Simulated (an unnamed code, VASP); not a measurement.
**SiO2: VASP beside the unnamed code**

```
CELL_PARAMETERS angstrom
4.23095 0.00000 0.00000
0.00000 4.23095 0.00000
0.00000 0.00000 23.43633
ATOMIC_POSITIONS crystal
Si 0.00000 0.00000 0.30903
Si 0.50000 0.50000 0.34783
Si 0.00000 0.00000 0.41760
Si 0.50000 0.50000 0.46843
Si 0.00000 0.00000 0.53157
Si 0.50000 0.50000 0.58240
Si 0.00000 0.00000 0.65217
Si 0.50000 0.50000 0.69097
O 0.72693 0.72693 0.29335
O 0.27307 0.27307 0.29335
O 0.79643 0.20357 0.35797
O 0.20357 0.79643 0.35797
O 0.69571 0.69571 0.41237
O 0.30429 0.30429 0.41237
O 0.80594 0.19406 0.47241
O 0.19406 0.80594 0.47241
O 0.69406 0.69406 0.52759
O 0.30594 0.30594 0.52759
O 0.80429 0.19571 0.58763
O 0.19571 0.80429 0.58763
O 0.70357 0.70357 0.64203
O 0.29643 0.29643 0.64203
O 0.77307 0.22693 0.70665
O 0.22693 0.77307 0.70665
```

Alike in both runs: functional PBE; k mesh 6 × 6 × 1; occupations gaussian, width 0.03 eV; no spin polarisation.

The unnamed code relaxed the structure, and its values are those at the end. VASP's run is a single point on that final structure, the one shown.

```csv
,VASP,unnamed code
version,VASP 6.6.1,unnamed code
potentials or method,"VASP PAW PBE potentials, release 64 (Si, O), cutoff 520 eV","scalar-relativistic, plane waves, PAW"
valence electrons in the cell,128,128
```

VASP gave:

| Property | Result |
| --- | --- |
| gap on the k mesh at the Fermi level (eV) | 2.44 |
| least direct gap on the mesh (eV) | 2.44 |
| rms of the force components (eV/Å) | 0.019 |

Problem. Which values does the unnamed code return?

Solution. gap on the k mesh at the Fermi level (eV): 2.47; least direct gap on the mesh (eV): 2.47; rms of the force components (eV/Å): 0.002.

With one functional, cell and mesh, what is left measures potentials, basis and numerics.

How long it took:

|  | VASP | unnamed code |
| --- | --- | --- |
| wall time | not given | 3.3 s |
| run on | 1 core | 4 threads |
| processor | virtual AMD Turin | AMD EPYC 7R13 (Zen 3) |
| GPUs | none | 1 NVIDIA H100 GPU |
| launch command | `mpirun -np 1 vasp_std > vasp.out` | not recorded |

Each time is that of a single run on a shared host, so it is rough. The unnamed code's time covers its whole relaxation, of 3 steps. The unnamed code was a development build.
